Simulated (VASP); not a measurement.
# Te2Pd in VASP: single point with PBE+D3(BJ)

Aim: the single point of Te2Pd with PBE+D3(BJ).

Everything below comes from runs of VASP 6.6.1. Logs are shortened: lines on timing, memory, paths and dates and some standing lists are left out, and cuts for length are marked.

**1. The cell of the first run**

The cell holds a slab with vacuum, 3 atoms: a = 3.777 Å, b = 3.777 Å, c = 32.000 Å, α = 90.00°, β = 90.00°, γ = 120.00°.

**2. Single point, PBE+D3(BJ)**

INCAR

```
PREC = Accurate ; ENCUT = 400
EDIFF = 1E-6 ; ISMEAR = 0
SIGMA = 0.1 ; LREAL = False
LASPH = True ; NELM = 120
ALGO = Normal ; ISIF = 2
LWAVE = False ; LCHARG = True
LDIPOL = True ; IDIPOL = 3
DIPOL = 0.5 0.5 0.500 ; GGA = PE
IVDW = 12 ; LELF = True
LVHAR = True ; LVACPOTAV = True
NBANDS = 18 ; GGA_COMPAT = False
NELMDL = -8
```

KPOINTS

```
Automatic mesh
0
Gamma
  6 6 1
```

POSCAR

```
Te2Pd
1.0
    3.7769294400      0.0000000000      0.0000000000
   -1.8884647200      3.2709168433      0.0000000000
    0.0000000000      0.0000000000     32.0000000000
Pd Te
1 2
Direct
    0.0000000000      0.0000000000      0.5000000000
    0.3333333333      0.6666666667      0.5500538200
    0.6666666667      0.3333333333      0.4499461800
```

Potentials or basis: VASP PAW PBE potentials, release 64 (Pd, Te).

Command:

```sh
> cat potpaw_PBE.64/Pd/POTCAR potpaw_PBE.64/Te/POTCAR > POTCAR
> mpirun -np 1 vasp_std > vasp.out
```

OUTCAR:

```text
PREC = Accurate
   ENCUT = 400
   EDIFF = 1E-6
   ISMEAR = 0
   LREAL = False
   LASPH = True
   NELM = 120
   ISIF = 2
   GGA = PE
   IVDW = 12
   NELMDL = -8
 IVDW          = 12

 ion  position               nearest neighbor table
   1  0.000  0.000  0.500-   2 2.71   3 2.71   2 2.71   3 2.71   3 2.71   2 2.71
   2  0.333  0.667  0.550-   1 2.71   1 2.71   1 2.71
   3  0.667  0.333  0.450-   1 2.71   1 2.71   1 2.71

  LATTYP: Found a hexagonal cell.
 ALAT       =     3.7769294400
 C/A-ratio  =     8.4724908178

  Lattice vectors:

 A1 = (   3.7769294400,   0.0000000000,   0.0000000000)
 A2 = (  -1.8884647200,   3.2709168433,   0.0000000000)
 A3 = (   0.0000000000,   0.0000000000,  32.0000000000)

Analysis of symmetry for initial positions (statically):
=====================================================================
 Subroutine PRICEL returns:
 Original cell was already a primitive cell.

 Routine SETGRP: Setting up the symmetry group for a
 hexagonal supercell.

 Subroutine GETGRP returns: Found 12 space group operations
 (whereof 12 operations were pure point group operations)
 out of a pool of 24 trial point group operations.

The static configuration has the point symmetry D_3d.

Analysis of symmetry for dynamics (positions and initial velocities):
=====================================================================
 Subroutine PRICEL returns:
 Original cell was already a primitive cell.

 Routine SETGRP: Setting up the symmetry group for a
 hexagonal supercell.

 Subroutine GETGRP returns: Found 12 space group operations
 (whereof 12 operations were pure point group operations)
 out of a pool of 24 trial point group operations.

The dynamic configuration has the point symmetry D_3d.

 Subroutine INISYM returns: Found 12 space group operations
 (whereof 12 operations are pure point group operations),
 and found     1 'primitive' translations

----------------------------------------------------------------------------------------

                                     Primitive cell

  volume of cell :     395.3287

  direct lattice vectors                    reciprocal lattice vectors
     3.776929440  0.000000000  0.000000000     0.264765338  0.152862339  0.000000000
    -1.888464720  3.270916843  0.000000000     0.000000000  0.305724678  0.000000000
     0.000000000  0.000000000 32.000000000     0.000000000  0.000000000  0.031250000

  length of vectors
     3.776929440  3.776929440 32.000000000     0.305724678  0.305724678  0.031250000

  position of ions in fractional coordinates (direct lattice)
     0.000000000  0.000000000  0.500000000
     0.333333333  0.666666667  0.550053820
     0.666666667  0.333333333  0.449946180

  ion indices of the primitive-cell ions
   primitive index   ion index
                 1           1
                 2           2
                 3           3

----------------------------------------------------------------------------------------

 KPOINTS: Automatic mesh

Automatic generation of k-mesh.
 Grid dimensions read from file:
 generate k-points for:    6    6    1

 Generating k-lattice:

  Cartesian coordinates                     Fractional coordinates (reciprocal lattice)
     0.044127556  0.025477057  0.000000000     0.166666667  0.000000000  0.000000000
     0.000000000  0.050954113  0.000000000     0.000000000  0.166666667  0.000000000
     0.000000000  0.000000000  0.031250000     0.000000000  0.000000000  1.000000000

  Length of vectors
     0.050954113  0.050954113  0.031250000

  Shift w.r.t. Gamma in fractional coordinates (k-lattice)
     0.000000000  0.000000000  0.000000000

 Subroutine IBZKPT returns following result:
 ===========================================

 Found      7 irreducible k-points:

 Following reciprocal coordinates:
            Coordinates               Weight
  0.000000  0.000000  0.000000      1.000000
  0.166667  0.000000  0.000000      6.000000
  0.333333 -0.000000  0.000000      6.000000
  0.500000  0.000000  0.000000      3.000000
  0.166667  0.166667  0.000000      6.000000
  0.333333  0.166667  0.000000     12.000000
  0.333333  0.333333  0.000000      2.000000
   k-points           NKPTS =      7   k-points in BZ     NKDIM =      7   number of bands    NBANDS=     18
   number of dos      NEDOS =    301   number of ions     NIONS =      3
   total plane-waves  NPLWV = 164640
   dimension x,y,z NGX =    28 NGY =   28 NGZ =  210
   dimension x,y,z NGXF=    56 NGYF=   56 NGZF=  420
   ions per type =               1   2
   NGX,Y,Z   is equivalent  to a cutoff of  12.32, 12.32, 10.91 a.u.
   NGXF,Y,Z  is equivalent  to a cutoff of  24.65, 24.65, 21.82 a.u.
 SYSTEM =  unknown system
   PREC   = accura    normal or accurate (medium, high low for compatibility)
   ISTART =      0    job   : 0-new  1-cont  2-samecut
   ICHARG =      2    charge: 1-file 2-atom 10-const
   ISPIN  =      1    spin polarized calculation?
   LNONCOLLINEAR =      F non collinear calculations
   LSORBIT =      F    spin-orbit coupling
   LASPH  =      T    aspherical Exc in radial PAW
   ENCUT  =  400.0 eV  29.40 Ry    5.42 a.u.   6.16  6.16 52.18*2*pi/ulx,y,z
   NELM   =    120;   NELMIN=  2; NELMDL= -8     # of ELM steps
   EDIFF  = 0.1E-05   stopping-criterion for ELM
   LREAL  =      F    real-space projection
   EDIFFG = 0.1E-04   stopping-criterion for IOM
   NSW    =      0    number of steps for IOM
   IBRION =     -1    ionic relax: 0-MD 1-quasi-New 2-CG
   NFREE  =      0    steps in history (QN), initial steepest desc. (CG)
   ISIF   =      2    stress and relaxation
   ISYM   =      2    0-nonsym 1-usesym 2-fastsym
   POTIM  = 0.5000    time-step for ionic-motion
   TEBEG  =    0.0;   TEEND  =   0.0 temperature during run
   PSTRESS=    0.0 pullay stress
   NELECT =      22.0000    total number of electrons
   NUPDOWN=      -1.0000    fix difference up-down
   EMIN   =  10.00;   EMAX   =-10.00  energy-range for DOS
   EFERMI =   0.00;   METHOD = LEGACY
   ISMEAR =     0;   SIGMA  =   0.10  broadening in eV -4-tet -1-fermi 0-gaus
   EFERMI_NEDOS =   21; number of points for ismear=-14 and -15
   IALGO  =     38    algorithm
   IMIX   =      4    mixing-type and parameters
     AMIX     =   0.40;   BMIX     =  1.00
     AMIX_MAG =   1.60;   BMIX_MAG =  1.00
  volume/ion in A,a.u.               =     131.78       889.27
  Fermi-wavevector in a.u.,A,eV,Ry     =   0.625023  1.181123  5.315174  0.390654
  Thomas-Fermi vector in A             =   1.685784
   LORBIT       =      0    0 simple, 1 ext, 2 COOP (PROOUT), +10 PAW based schemes
   GGA     = PE    functional components
   LHFCALC =     F    Hartree Fock is set to
   AEXX    =    0.0000 exact exchange contribution
   IVDW    =    12    specifies the selected vdW correction
   LEPSILON=     F    determine dielectric tensor
   LRPA    =     F    only Hartree local field effects (RPA)
 non-spin polarized calculation
 Gauss-broadening in eV      SIGMA  =   0.10
  energy-cutoff  :      400.00
  volume of cell :      395.33
 maximum number of plane-waves:      7224
 NGX is ok and might be reduce to    28
   NGX = 13   NGY = 13   NGZ =105

 number of electron      22.0000002 magnetization

 dipolmoment           0.000000      0.000000     -0.000000 electrons x Angstroem

 Free energy of the ion-electron system (eV)
  ---------------------------------------------------
  ext. energy  EPLUGINS =         0.00000000
  ---------------------------------------------------
  free energy    TOTEN  =       -12.01678455 eV

  energy without entropy =      -11.98722485  energy(sigma->0) =      -12.00200470

 E-fermi :  -2.0345     XC(G=0):  -2.4047

 val. band max:       -2.8948390547   @ k =   0.1667   0.0000   0.0000
 cond. band min:      -2.0281252447   @ k =   0.3333   0.1667   0.0000
 fundamental gap:      0.8667138100
 Fermi energy:        -2.0345269754

 k-point     1 :       0.0000    0.0000    0.0000
  band No.  band energies     occupation
      1     -14.9026      2.00000
      2     -13.7688      2.00000
      3      -7.4657      2.00000
      4      -6.7514      2.00000
      5      -6.7514      2.00000
      6      -5.6423      2.00000
[... 10 lines left out ...]
     17       2.6824      0.00000
     18       2.9471      0.00000

 k-point     2 :       0.1667    0.0000    0.0000
  band No.  band energies     occupation
      1     -14.6014      2.00000
      2     -13.6188      2.00000
      3      -7.1713      2.00000
      4      -6.9526      2.00000
      5      -6.6792      2.00000
      6      -5.8882      2.00000
[... 10 lines left out ...]
     17       3.0641      0.00000
     18       3.3629      0.00000

 k-point     3 :       0.3333   -0.0000    0.0000
  band No.  band energies     occupation
      1     -13.8430      2.00000
      2     -13.2969      2.00000
      3      -7.2861      2.00000
      4      -6.9192      2.00000
      5      -6.6647      2.00000
      6      -6.4271      2.00000
[... 10 lines left out ...]
     17       3.5136      0.00000
     18       3.9484      0.00000

 k-point     4 :       0.5000    0.0000    0.0000
  band No.  band energies     occupation
      1     -13.2792      2.00000
      2     -13.1680      2.00000
      3      -8.0590      2.00000
      4      -6.7190      2.00000
      5      -6.5973      2.00000
      6      -6.5453      2.00000
[... 10 lines left out ...]
     17       3.6791      0.00000
     18       4.9510      0.00000

 k-point     5 :       0.1667    0.1667    0.0000
  band No.  band energies     occupation
      1     -14.0648      2.00000
      2     -13.3789      2.00000
      3      -7.0960      2.00000
      4      -6.8510      2.00000
      5      -6.6466      2.00000
      6      -6.1105      2.00000
[... 10 lines left out ...]
     17       3.6062      0.00000
     18       3.7275      0.00000

 k-point     6 :       0.3333    0.1667    0.0000
  band No.  band energies     occupation
      1     -13.3427      2.00000
      2     -13.1327      2.00000
      3      -7.6093      2.00000
      4      -7.0443      2.00000
      5      -6.5373      2.00000
      6      -6.1783      2.00000
[... 10 lines left out ...]
     17       4.5597      0.00000
     18       4.7537      0.00000

 k-point     7 :       0.3333    0.3333    0.0000
  band No.  band energies     occupation
      1     -13.0539      2.00000
      2     -13.0539      2.00000
      3      -7.1414      2.00000
      4      -7.1414      2.00000
      5      -7.1320      2.00000
      6      -6.0266      2.00000
[... 10 lines left out ...]
     17       4.6926      0.00000
     18       5.9329      0.00000

------------------------ aborting loop because EDIFF is reached ----------------------------------------

 vacuum level on the upper side and lower side of the slab       (xc-potential included)        -0.145        -0.145

 Edisp (eV)   -1.05772

 E8    (eV) :    -0.5095

  FORCE on cell =-STRESS in cart. coord.  units (eV):
  Direction    XX          YY          ZZ          XY          YZ          ZX
  --------------------------------------------------------------------------------------
  -------------------------------------------------------------------------------------
  Total      -0.23735    -0.23735    -0.88556     0.00000    -0.00000     0.00000
  in kB      -0.96193    -0.96193    -3.58897     0.00000    -0.00000     0.00000
  external pressure =       -1.84 kB  Pullay stress =        0.00 kB

 VOLUME and BASIS-vectors are now :
 -----------------------------------------------------------------------------
  energy-cutoff  :      400.00
  volume of cell :      395.33
      direct lattice vectors                 reciprocal lattice vectors
     3.776929440  0.000000000  0.000000000     0.264765338  0.152862339  0.000000000
    -1.888464720  3.270916843  0.000000000     0.000000000  0.305724678  0.000000000
     0.000000000  0.000000000 32.000000000     0.000000000  0.000000000  0.031250000

 POSITION                                       TOTAL-FORCE (eV/Angst)
 -----------------------------------------------------------------------------------
      0.00000      0.00000     16.00000        -0.000000      0.000000     -0.000000
     -0.00000      2.18061     17.60172        -0.000000      0.000000     -0.258333
      1.88846      1.09031     14.39828         0.000000      0.000000      0.258333
 -----------------------------------------------------------------------------------
    total drift:                                0.000000     -0.000000     -0.000000

  FREE ENERGIE OF THE ION-ELECTRON SYSTEM (eV)
  ---------------------------------------------------
  free  energy   TOTEN  =       -13.0745035567 eV

  energy  without entropy=      -13.0449438563  energy(sigma->0) =      -13.05972371

 vacuum level on the upper side and lower side of the slab         2.355         2.355
```

It took 56 s on 1 thread of Intel Xeon 6975P-C (Granite Rapids), shared host; peak memory 0.41 GiB.

Results:

* Free energy: -13.0745 eV
* Largest force: 0.258 eV/Å
* Band gap on the k mesh: zero (bands 11 and 12 overlap by 0.40 eV)
* Dispersion energy per atom: -0.353 eV
* Work function of the upper face: 4.39 eV
* Work function of the lower face: 4.39 eV

Forces on the atoms (eV/Å):
```
Pd   0.000  0.000  0.000
Te   0.000  0.000 -0.258
Te   0.000  0.000  0.258
```

Caveat: spin-orbit coupling is left out, which moves the levels of the heavy elements.
